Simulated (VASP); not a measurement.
## WSe2: single point with PBE+D3(BJ)

The system is WSe2.

```
CELL_PARAMETERS angstrom
3.73263 0.00000 0.00000
-1.86632 2.38065 0.00000
0.00000 0.00000 7.16885
ATOMIC_POSITIONS crystal
W 0.00000 0.00000 0.00000
Se 0.33333 0.66667 0.24055
Se 0.33333 0.66667 0.75945
```

This cell differs from its parent crystal: strain +e along x and -e along y +0.1500, strain +e along z and -e/2 along x and y +0.0233.

- Program: VASP 6.6.1
- Task: single point
- Functional: PBE
- Dispersion: D3(BJ)
- Potentials or basis: VASP PAW PBE potentials, release 64 (W_sv, Se)
- Cutoff: 520 eV
- k mesh: 9 × 9 × 4
- Occupations: gaussian, width 0.05 eV
- Spin: no spin polarisation
- Dipole correction: no
- Further INCAR settings: ALGO = Normal; EDIFF = 1e-07; NBANDS = 20

```
Pressure                   : 9.1 GPa
Largest force              : 3.438 eV/Å
Band gap on the k mesh     : 0.35 eV (least direct gap 0.59 eV)
Dispersion energy per atom : -0.443 eV
```

Forces in eV/Å, atoms in the order of the input:
```
W    0.000 -3.438  0.000
Se   0.000  1.719  0.156
Se   0.000  1.719 -0.156
```

Stress tensor (GPa, compression positive):
```
-3.89  0.00  0.00
 0.00 30.66  0.00
 0.00  0.00  0.53
```

Levels at points of the mesh, in eV from the valence-band top:
```tsv
k point	band 11	band 12	band 13	band 14	band 15	band 16
(0.00, 0.00, 0.00)	-1.60	-1.09	-0.29	1.44	1.63	2.98
(0.00, 0.00, 0.50)	-1.63	-1.28	0.00	1.37	1.75	3.07
```

Wall time 66 s on 1 thread of AMD EPYC 7R13 Processor (Zen 3), with other jobs on the host, peak memory 0.22 GiB.

Caveat: the cell differs from its parent crystal (strain +e along x and -e along y +0.1500, strain +e along z and -e/2 along x and y +0.0233); the stress differs along the axes, from -4 to 31 GPa; spin-orbit coupling is left out, which moves the levels of the heavy elements; forces of over 1 eV/Å act on the atoms, so gaps and moduli don't describe the material at rest. A k mesh can miss the band edges.
